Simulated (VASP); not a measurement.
# CaSe (P1) in VASP: single point with PBE

Aim: the single point of CaSe with PBE.

Everything below comes from runs of VASP 6.6.1. Logs are shortened: lines on timing, memory, paths and dates and some standing lists are left out, and cuts for length are marked.

## 1. The cell of the first run

The typed cell holds 16 atoms: a = 9.276 Å, b = 9.276 Å, c = 9.276 Å, α = 60.00°, β = 60.00°, γ = 60.00°.

## 2. Single point, PBE

INCAR reads:

```
SYSTEM = CaSe
PREC     = Accurate       ! precision mode
ENCUT    = 520            ! plane-wave cutoff, eV
EDIFF    = 1E-6           ! SCF threshold, eV
ISMEAR   = -1             ! smearing method
SIGMA    = 0.052          ! smearing width, eV
LREAL    = Auto         
LASPH    = .TRUE.         ! aspherical terms in the spheres
NELM     = 100            ! most SCF steps
ALGO     = Normal         ! electronic algorithm
ISIF     = 2              ! what is computed and relaxed
LWAVE    = .FALSE.        ! write WAVECAR
LCHARG   = .FALSE.        ! write CHGCAR
GGA      = PE             ! functional
NBANDS   = 78             ! bands
```

KPOINTS reads:

```
Automatic mesh
0
G
  2 2 2
  0 0 0
```

POSCAR reads:

```
CaSe
1.0
    0.0000000000      6.5591227423      6.5591227423
    6.5591227423      0.0000000000      6.5591227423
    6.5591227423      6.5591227423      0.0000000000
Ca Se
8 8
Direct
   -0.0100919746      0.0236222901     -0.0089823750
    0.0151549230     -0.0309312705      0.4982916357
   -0.0067005150      0.5052273955      0.0014030077
    0.0076020075      0.4808838962      0.5165174724
    0.4840302773      0.0052348464      0.0047617648
    0.5121982972     -0.0010398494      0.4924883444
    0.4933733713      0.4938249561      0.0179765656
    0.5184078929      0.4976813407      0.4890800380
    0.1131405112      0.1295751785      0.1313633749
    0.1273668801      0.1334155549      0.6216273365
    0.1204843286      0.6182961746      0.1413717255
    0.1305976475      0.6301902194      0.6195726410
    0.6321108268      0.1296907427      0.1113195360
    0.6323537709      0.1246928945      0.6183666870
    0.6257709546      0.6283693204      0.1173842189
    0.6110831673      0.6187093396      0.6331396230
```

Potentials or basis: VASP PAW PBE potentials, release 64 (Ca_sv, Se).

On the command line:

```bash
$ cat potpaw_PBE.64/Ca_sv/POTCAR potpaw_PBE.64/Se/POTCAR > POTCAR
$ mpirun -np 1 vasp_std > vasp.out
```

OUTCAR:

```text
SYSTEM = CaSe
   PREC = Accurate
   ENCUT = 520
   EDIFF = 1E-6
   ISMEAR = -1
   LREAL = Auto
   LASPH = .TRUE.
   NELM = 100
   ISIF = 2
   GGA = PE

 ion  position               nearest neighbor table
   1  0.990  0.024  0.991-  13 2.71  10 2.80   9 2.80
   2  0.015  0.969  0.498-  12 2.57   9 2.80  14 2.91
   3  0.993  0.505  0.001-  15 2.78   9 2.85  11 2.88  12 2.89
   4  0.008  0.481  0.517-  10 2.63  11 2.84  12 2.85
   5  0.484  0.005  0.005-   9 2.81  15 2.86  13 2.88  14 2.93
   6  0.512  0.999  0.492-  14 2.82  13 2.89  16 2.89  10 2.92
   7  0.493  0.494  0.018-  13 2.77  15 2.78  11 2.82  16 2.92
   8  0.518  0.498  0.489-  16 2.72  15 2.82  14 2.83  12 2.94
   9  0.113  0.130  0.131-   2 2.80   1 2.80   5 2.81   3 2.85
  10  0.127  0.133  0.622-   4 2.63   1 2.80   6 2.92
  11  0.120  0.618  0.141-   7 2.82   4 2.84   3 2.88
  12  0.131  0.630  0.620-   2 2.57   4 2.85   3 2.89   8 2.94
  13  0.632  0.130  0.111-   1 2.71   7 2.77   5 2.88   6 2.89
  14  0.632  0.125  0.618-   6 2.82   8 2.83   2 2.91   5 2.93
  15  0.626  0.628  0.117-   7 2.78   3 2.78   8 2.82   5 2.86
  16  0.611  0.619  0.633-   8 2.72   6 2.89   7 2.92

  LATTYP: Found a face centered cubic cell.
 ALAT       =    13.1182454846

  Lattice vectors:

 A1 = (   0.0000000000,   6.5591227423,   6.5591227423)
 A2 = (   6.5591227423,   0.0000000000,   6.5591227423)
 A3 = (   6.5591227423,   6.5591227423,   0.0000000000)

Analysis of symmetry for initial positions (statically):
=====================================================================
 Subroutine PRICEL returns:
 Original cell was already a primitive cell.

 Routine SETGRP: Setting up the symmetry group for a
 face centered cubic supercell.

 Subroutine GETGRP returns: Found  1 space group operations
 (whereof  1 operations were pure point group operations)
 out of a pool of 48 trial point group operations.

The static configuration has the point symmetry C_1 .

Analysis of symmetry for dynamics (positions and initial velocities):
=====================================================================
 Subroutine PRICEL returns:
 Original cell was already a primitive cell.

 Routine SETGRP: Setting up the symmetry group for a
 face centered cubic supercell.

 Subroutine GETGRP returns: Found  1 space group operations
 (whereof  1 operations were pure point group operations)
 out of a pool of 48 trial point group operations.
[... 110 lines left out ...]
   ENCUT  =  520.0 eV  38.22 Ry    6.18 a.u.  17.25 17.25 17.25*2*pi/ulx,y,z
   NELM   =    100;   NELMIN=  2; NELMDL= -5     # of ELM steps
   EDIFF  = 0.1E-05   stopping-criterion for ELM
   LREAL  =      T    real-space projection
   EDIFFG = 0.1E-04   stopping-criterion for IOM
   NSW    =      0    number of steps for IOM
[... 5 lines left out ...]
   TEBEG  =    0.0;   TEEND  =   0.0 temperature during run
   PSTRESS=    0.0 pullay stress
   NELECT =     128.0000    total number of electrons
   NUPDOWN=      -1.0000    fix difference up-down
   EMIN   =  10.00;   EMAX   =-10.00  energy-range for DOS
   EFERMI =   0.00;   METHOD = LEGACY
   ISMEAR =    -1;   SIGMA  =   0.05  broadening in eV -4-tet -1-fermi 0-gaus
   EFERMI_NEDOS =   21; number of points for ismear=-14 and -15
   IALGO  =     38    algorithm
   IMIX   =      4    mixing-type and parameters
     AMIX     =   0.40;   BMIX     =  1.00
     AMIX_MAG =   1.60;   BMIX_MAG =  1.00
  volume/ion in A,a.u.               =      35.27       238.04
  Fermi-wavevector in a.u.,A,eV,Ry     =   0.998364  1.886635 13.561354  0.996731
  Thomas-Fermi vector in A             =   2.130583
   LORBIT       =      0    0 simple, 1 ext, 2 COOP (PROOUT), +10 PAW based schemes
   GGA     = PE    functional components
   LHFCALC =     F    Hartree Fock is set to
   AEXX    =    0.0000 exact exchange contribution
   IVDW    =     0    specifies the selected vdW correction
   LEPSILON=     F    determine dielectric tensor
   LRPA    =     F    only Hartree local field effects (RPA)
 non-spin polarized calculation
  energy-cutoff  :      520.00
  volume of cell :      564.37
 maximum number of plane-waves:     15284
 NGX is ok and might be reduce to    70
   NGX = 35   NGY = 35   NGZ = 35

 number of electron     128.0000002 magnetization

 Free energy of the ion-electron system (eV)
  ---------------------------------------------------
  ext. energy  EPLUGINS =         0.00000000
  ---------------------------------------------------
  free energy    TOTEN  =       -71.11363585 eV

  energy without entropy =      -71.11363585  energy(sigma->0) =      -71.11363585

 E-fermi :   1.2736     XC(G=0):  -7.6184

 val. band max:       -0.0506806141   @ k =   0.5000   0.0000   0.5000
 cond. band min:       2.8117484533   @ k =   0.0000   0.0000   0.0000
 fundamental gap:      2.8624290673
 Fermi energy:         1.2735660581

 k-point     1 :       0.0000    0.0000    0.0000
  band No.  band energies     occupation
      1     -39.5880      2.00000
      2     -39.4734      2.00000
      3     -39.4550      2.00000
      4     -39.3602      2.00000
      5     -39.2743      2.00000
      6     -39.2676      2.00000
[... 621 lines left out ...]
     75       4.7047      0.00000
     76       4.7189      0.00000
 [bands above 76 left out]

------------------------ aborting loop because EDIFF is reached ----------------------------------------

  FORCE on cell =-STRESS in cart. coord.  units (eV):
  Direction    XX          YY          ZZ          XY          YZ          ZX
  --------------------------------------------------------------------------------------
  -------------------------------------------------------------------------------------
  Total        3.2242771      3.3622841      3.3038871     -1.5451035     -1.3044327      2.1379012
  in kB        9.1532573      9.5450392      9.3792585     -4.3863258     -3.7030962      6.0691931
  external PRESSURE =       9.3591850 kB  Pullay stress =       0.0000000 kB

 VOLUME and BASIS-vectors are now :
 -----------------------------------------------------------------------------
  energy-cutoff  :      520.00
  volume of cell :      564.37
      direct lattice vectors                 reciprocal lattice vectors
     0.000000000  6.559122742  6.559122742    -0.076229706  0.076229706  0.076229706
     6.559122742  0.000000000  6.559122742     0.076229706 -0.076229706  0.076229706
     6.559122742  6.559122742  0.000000000     0.076229706  0.076229706 -0.076229706

 POSITION                                       TOTAL-FORCE (eV/Angst)
 -----------------------------------------------------------------------------------
      6.65515     12.99313      6.64787        -0.653094      0.622874     -0.204425
      9.62460      3.36776      6.45564         1.375625     -0.730471      0.862393
      3.32305      6.52438      9.82902        -0.014514      0.256700      0.351082
      6.54208      3.43776      3.20404         0.642867     -0.932199      0.384848
      0.06557      3.20605      3.20915        -0.280906     -0.012552      0.354117
      9.78259      6.58986      9.91187        -0.011306     -0.041064     -0.267483
[... 8 lines left out ...]
      4.89149      4.87445      8.22606         0.234405     -0.063266      0.120830
      8.21103      8.16101      8.06636         0.281488      0.474255      0.496519
 -----------------------------------------------------------------------------------
    total drift:                               -0.002405      0.002883      0.004477

  FREE ENERGIE OF THE ION-ELECTRON SYSTEM (eV)
  ---------------------------------------------------
  free  energy   TOTEN  =       -71.1136358496 eV

  energy  without entropy=      -71.1136358496  energy(sigma->0) =      -71.11363585
```

OSZICAR:

```text
N       E                     dE             d eps       ncg     rms          rms(c)
DAV:   1     0.121969207805E+04    0.12197E+04   -0.57517E+04  1264   0.145E+03
DAV:   2     0.310386363345E+02   -0.11887E+04   -0.11559E+04  1564   0.406E+02
DAV:   3    -0.670240893885E+02   -0.98063E+02   -0.97611E+02  1646   0.939E+01
DAV:   4    -0.740796602652E+02   -0.70556E+01   -0.70449E+01  2160   0.248E+01
DAV:   5    -0.747145328855E+02   -0.63487E+00   -0.63479E+00  1904   0.496E+00    0.125E+01
DAV:   6    -0.713563630887E+02    0.33582E+01   -0.71353E+00  1456   0.544E+00    0.752E+00
DAV:   7    -0.710052725382E+02    0.35109E+00   -0.30574E+00  1664   0.408E+00    0.277E+00
DAV:   8    -0.710916979204E+02   -0.86425E-01   -0.53847E-01  1624   0.222E+00    0.638E-01
DAV:   9    -0.710979344672E+02   -0.62365E-02   -0.49779E-02  1552   0.635E-01    0.346E-01
DAV:  10    -0.711126381606E+02   -0.14704E-01   -0.22741E-02  1616   0.448E-01    0.118E-01
DAV:  11    -0.711133667643E+02   -0.72860E-03   -0.23393E-03  1776   0.127E-01    0.874E-02
DAV:  12    -0.711135403894E+02   -0.17363E-03   -0.88279E-04  1704   0.116E-01    0.301E-02
DAV:  13    -0.711136083031E+02   -0.67914E-04   -0.16231E-04  1872   0.357E-02    0.107E-02
DAV:  14    -0.711136327866E+02   -0.24484E-04   -0.46982E-05  1488   0.187E-02    0.508E-03
DAV:  15    -0.711136356009E+02   -0.28143E-05   -0.58664E-06  1200   0.624E-03    0.227E-03
DAV:  16    -0.711136358496E+02   -0.24872E-06   -0.66683E-07   976   0.289E-03
   1 F= -.71113636E+02 E0= -.71113636E+02  d E =-.200153E-10
```

stdout:

```text
POSCAR found type information on POSCAR CaSe
 POSCAR found :  2 types and      16 ions
 scaLAPACK will be used
 LDA part: xc-table for (Slater+PW92), standard interpolation
 POSCAR, INCAR and KPOINTS ok, starting setup
 FFT: planning ... GRIDC
 FFT: planning ... GRID_SOFT
 FFT: planning ... GRID
 WAVECAR not read
 entering main loop
```

Run time: 16 min. Hardware: 1 thread of Intel Xeon Platinum 8259CL at 2.50GHz (Skylake/Cascade Lake), shared host; peak memory 0.78 GiB.

What came out:

| Item | Value |
| --- | --- |
| Free energy | -71.1136 eV |
| Pressure | 0.9 GPa |
| Largest force | 1.780 eV/Å |
| Band gap on the k mesh | 2.86 eV |

Forces on the atoms (eV/Å):
```
Ca  -0.653  0.623 -0.204
Ca   1.376 -0.730  0.862
Ca  -0.015  0.257  0.351
Ca   0.643 -0.932  0.385
Ca  -0.281 -0.013  0.354
Ca  -0.011 -0.041 -0.267
Ca  -0.103 -0.588  0.136
Ca   0.002 -0.185 -0.412
Se  -0.045 -0.082  0.173
Se  -0.946  0.454 -0.542
Se   0.161 -0.370  0.144
Se  -0.807  1.026 -0.820
Se   0.161 -0.081 -0.630
Se   0.002  0.251 -0.146
Se   0.234 -0.063  0.121
Se   0.281  0.474  0.497
```

Stress tensor (GPa, compression positive):
```
 0.92 -0.44  0.61
-0.44  0.95 -0.37
 0.61 -0.37  0.94
```

Levels at points of the mesh, in eV from the valence-band top:
```
           k point  band 60  band 61  band 62  band 63  band 64  band 65  band 66  band 67  band 68  band 69
(0.00, 0.00, 0.00)    -0.16    -0.15    -0.12    -0.06     0.00     2.86     3.23     3.32     3.38     4.59
(0.50, 0.00, 0.00)    -0.26    -0.22    -0.16    -0.15    -0.07     3.68     3.73     3.83     3.88     3.94
(0.00, 0.50, 0.00)    -0.26    -0.20    -0.17    -0.15     0.00     3.70     3.77     3.82     3.84     3.89
(0.00, 0.00, 0.50)    -0.18    -0.17    -0.15    -0.10    -0.09     3.68     3.74     3.86     3.91     3.94
(0.50, 0.50, 0.50)    -0.25    -0.24    -0.15    -0.12     0.00     3.69     3.73     3.82     3.86     3.94
(0.50, 0.50, 0.00)    -0.25    -0.24    -0.19    -0.14    -0.11     3.45     3.54     3.98     4.01     4.28
(0.00, 0.50, 0.50)    -0.23    -0.20    -0.16    -0.15    -0.10     3.44     3.55     3.99     4.01     4.26
(0.50, 0.00, 0.50)    -0.28    -0.24    -0.20    -0.09     0.00     3.42     3.58     3.97     4.00     4.28
```

Caveat: forces of over 1 eV/Å act on the atoms, so gaps and moduli don't describe the material at rest.
